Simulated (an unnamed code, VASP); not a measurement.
## AlP in VASP and in the unnamed code

The input INCAR:

```
ALGO = Normal
EDIFF = 1E-6
ENCUT = 500
GGA = CA
GGA_COMPAT = F
ISIF = 2
ISMEAR = 0
LASPH = T
LCHARG = F
LREAL = F
LWAVE = F
NBANDS = 11
NELM = 120
PREC = Accurate
SIGMA = 0.02
```

Contents of KPOINTS:

```
k-points
0
Gamma
  10 10 10
```

File POSCAR:

```
AlP
1.0
    0.0000000000      2.7168541462      2.7168541462
    2.7168541462      0.0000000000      2.7168541462
    2.7168541462      2.7168541462      0.0000000000
Al P
1 1
Direct
    0.0000000000      0.0000000000      0.0000000000
    0.2500000000      0.2500000000      0.2500000000
```

Input for the unnamed code:

```yaml
crystal:
  lattice:
    - [0.0, 2.7168541462, 2.7168541462]
    - [2.7168541462, 0.0, 2.7168541462]
    - [2.7168541462, 2.7168541462, 0.0]
  atoms:
    - { symbol: Al, position: [0.0, 0.0, 0.0] }
    - { symbol: P, position: [0.25, 0.25, 0.25] }
basis:
  ecutwfc: 420
kpoints:
  mp_grid: { grid: [10, 10, 10] }
  band_path:
    path:
      - [[0.0, 0.0, 0.0], [-0.5, -0.5, 0.0], [-0.375, -0.375, 0.25]]
      - [[-0.375, 0.0, 0.375], [0.0, 0.0, 0.0], [0.0, 0.0, 0.5], [-0.5, -0.25, 0.25], [-0.5, -0.5, 0.0]]
    npoints: 10
hamiltonian:
  xc: lda
  pseudopotentials: { kind: paw, paw: { folder: soft_1 } }
scf:
  occupations: { method: gaussian, width: 0.02 }
  n_extra_bands: 7
output:
  forces: true
  stress: true
  eigenvalues: true
```

Alike in both runs: task single point; functional LDA; k mesh 10 × 10 × 10; occupations gaussian, width 0.02 eV; no spin polarisation.

|  | VASP | unnamed code |
| --- | --- | --- |
| version | VASP 6.6.1 | unnamed code |
| potentials or method | VASP PAW LDA potentials, release 64 (Al, P), cutoff 500 eV | scalar-relativistic, plane waves, PAW |
| valence electrons in the cell | 8 | 8 |

|  | VASP | unnamed code | unnamed code less VASP |
| --- | --- | --- | --- |
| gap on the k mesh at the Fermi level (eV) | 1.41 | 1.42 | +0.005 |
| least direct gap on the mesh (eV) | 3.24 | 3.23 | -0.016 |
| pressure (GPa) | 0.1 | 0.0 | -0.05 |

LDA's correlation is that of Perdew and Zunger in VASP and of Perdew and Wang (1992) in the unnamed code.

Cost of the runs:

- unnamed code: 0.61 s of wall time on 4 threads of an Intel Xeon Platinum 8488C (Sapphire Rapids), started by `dft run input.yaml --threads 4 --pin off --max-ram 10240MiB --backend cpu --events-out ev --progress --plain --runs-dir out`.

Each run was timed once on a host shared with other jobs, which can slow it. A time includes anything else that the run computed. The unnamed code was a development build.
